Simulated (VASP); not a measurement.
Here is a VASP 6.6.1 calculation.

The input POSCAR:

```
Os
1.0
   -1.5755984950      1.5755984950      1.5755984950
    1.5755984950     -1.5755984950      1.5755984950
    1.5755984950      1.5755984950     -1.5755984950
Os
1
Direct
    0.0000000000      0.0000000000      0.0000000000
```

File INCAR.step1:

```
ALGO     = Normal         # electronic algorithm
EDIFF    = 1E-4           # SCF threshold, eV
ENCUT    = 520            # plane-wave cutoff, eV
GGA      = PE             # functional
ISMEAR   = -1             # smearing method
LASPH    = True           # aspherical terms in the spheres
LCHARG   = False          # write CHGCAR
LREAL    = False          # projectors in reciprocal space
LWAVE    = True           # write WAVECAR
NBANDS   = 10             # bands
NELM     = 60             # most SCF steps
PREC     = Accurate       # precision mode
SIGMA    = 0.1            # smearing width, eV
```

File INCAR.step2:

```
ALGO     = Normal         # electronic algorithm
EDIFF    = 1E-6           # SCF threshold, eV
ENCUT    = 520            # plane-wave cutoff, eV
ISIF     = 2              # what is computed and relaxed
ISMEAR   = -1             # smearing method
ISTART   = 1            
LASPH    = True           # aspherical terms in the spheres
LCHARG   = True           # write CHGCAR
LELF     = True           # ELF
LMIXTAU  = True         
LREAL    = False          # projectors in reciprocal space
LVHAR    = True         
LWAVE    = False          # write WAVECAR
METAGGA  = R2SCAN         # meta-GGA
NBANDS   = 10             # bands
NELM     = 60             # most SCF steps
PREC     = Accurate       # precision mode
SIGMA    = 0.1            # smearing width, eV
```

Contents of KPOINTS:

```
k-points
0
Gamma
  16 16 16
```

Potentials or basis: VASP PAW PBE potentials, release 64 (Os).

Launch:

```console
$ cat potpaw_PBE.64/Os/POTCAR > POTCAR
$ cp INCAR.step1 INCAR
$ mpirun -np 1 vasp_std > vasp.out
$ cp INCAR.step2 INCAR
$ mpirun -np 1 vasp_std > vasp.out
```

Problem. What does it give for the pressure?

Solution. -23.7 GPa.

Problem. What does it give for the band gap on the k mesh?

Solution. Zero (bands 4 and 5 overlap by 3.98 eV).

Caveat: the cell stands under tension; the PAW data sets were made with another functional, which shifts forces and pressure a little; spin-orbit coupling is left out, which moves the levels of the heavy elements.

The r2SCAN single point behind this took 74 s of wall time on one MPI rank of virtual AMD Turin. The host was shared, so the time is rough.
